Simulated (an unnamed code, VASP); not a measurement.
# Two plane-wave programs on F

```
F
1.0
    -0.98713    0.98713    2.76812
     0.98713   -0.98713    2.76812
     0.98713    0.98713   -2.76812
F
1
Direct
  0.00000 0.00000 0.00000
```

Alike in both runs: task single point; functional PBEsol; k mesh 30 × 30 × 30; occupations gaussian, width 0.1 eV; no spin polarisation.

|  | VASP | unnamed code |
| --- | --- | --- |
| version | VASP 6.6.1 | unnamed code |
| potentials or method | VASP PAW PBE potentials, release 64 (F) | scalar-relativistic, plane waves, PAW |
| plane-wave cutoff (eV) | 520 | 420 |
| valence electrons in the cell | 7 | 7 |

|  | VASP | unnamed code | unnamed code less VASP |
| --- | --- | --- | --- |
| gap on the k mesh at the Fermi level (eV) | none | none | - |
| pressure (GPa) | -2.9 | -2.1 | +0.72 |
| traceless stress, the component that is largest in VASP (GPa) | 4.18 | 4.35 | +0.174 |

VASP's potentials were made for PBE, not for PBEsol. A gap of «none» marks a metal or a gap that the smearing closes. The functional is the same, so the differences come from potentials, cutoffs and numerics.

Run times:

- unnamed code: 25 s of wall time on 1 thread (processor not recorded), started by `dft run input.yaml --threads 1 --pin off --max-ram 1331MiB --backend cpu --events-out ev --progress --plain --runs-dir out`.

Each run was timed once on a host shared with other jobs, which can slow it. A run may also have computed things that aren't shown. The unnamed code was a development build.
